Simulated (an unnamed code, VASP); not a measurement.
# InAs in VASP and in the unnamed code

File INCAR:

```
SYSTEM = InAs
PREC = Accurate ; ENCUT = 600
EDIFF = 1E-6 ; ISMEAR = -1
SIGMA = 0.05 ; LREAL = .FALSE.
LASPH = .TRUE. ; NELM = 100
ALGO = Normal ; ISIF = 3
LWAVE = .FALSE. ; LCHARG = .FALSE.
GGA = PE ; IBRION = 2
NSW = 60 ; EDIFFG = -0.005
```

File KPOINTS:

```
Automatic mesh
0
G
  12 12 12
  0 0 0
```

POSCAR

```
InAs
1.0
    3.1568296822      0.0000000000      0.0000000000
    0.0000000000      3.1568296822      0.0000000000
    0.0000000000      0.0000000000      3.1568296822
In As
1 1
Direct
    0.0000000000      0.0000000000      0.0000000000
    0.5000000000      0.5000000000      0.5000000000
```

Input for the unnamed code:

```yaml
crystal:
  lattice:
    - [3.1568296822, 0.0, 0.0]
    - [0.0, 3.1568296822, 0.0]
    - [0.0, 0.0, 3.1568296822]
  atoms:
    - { symbol: In, position: [0.0, 0.0, 0.0] }
    - { symbol: As, position: [0.5, 0.5, 0.5] }
kpoints:
  mp_grid: { grid: [12, 12, 12] }
scf:
  occupations: { method: fermi_dirac, width: 0.05 }
hamiltonian:
  xc: pbe
  pseudopotentials: { kind: paw }
output:
  forces: true
  stress: true
relax:
  f_tol: 0.005
  max_steps: 40
  cell: {}
```

Alike in both runs: task relaxation of cell and atoms; functional PBE; k mesh 12 × 12 × 12; occupations fermi-dirac, width 0.05 eV; no spin polarisation.

|  | VASP | unnamed code |
| --- | --- | --- |
| version | VASP 6.6.1 | unnamed code |
| potentials or method | VASP PAW PBE potentials, release 64 (In_d, As) | PAW with the unnamed code's default frozen-core files, scalar-relativistic |
| plane-wave cutoff (eV) | 600 | 420 |
| valence electrons in the cell | 18 | 28 |

```csv
,VASP,unnamed code,unnamed code less VASP
relaxed volume (Å³/atom),22.93,22.90,-0.028
relaxed cell length with the largest relative difference (Å),3.579,3.578,-0.0014
```

VASP's potentials hold 18 valence electrons a cell and the unnamed code's 28, so a difference there can come from the potentials and not from the codes.

Noted on VASP's run: the volume moved by over 15 %; too few bands were computed for a metal, which touches its energy and stress.

Run times:

- unnamed code: 33 s of wall time on 1 thread of an Arm Neoverse V1, started by `dft run input.yaml --threads 1 --pin off --max-ram 2048MiB --backend cpu --events-out ev --progress --plain --runs-dir out`.

Each time is that of a single run on a shared host, so it is rough. The unnamed code's time covers its whole relaxation, of 10 steps. The unnamed code was a development build.
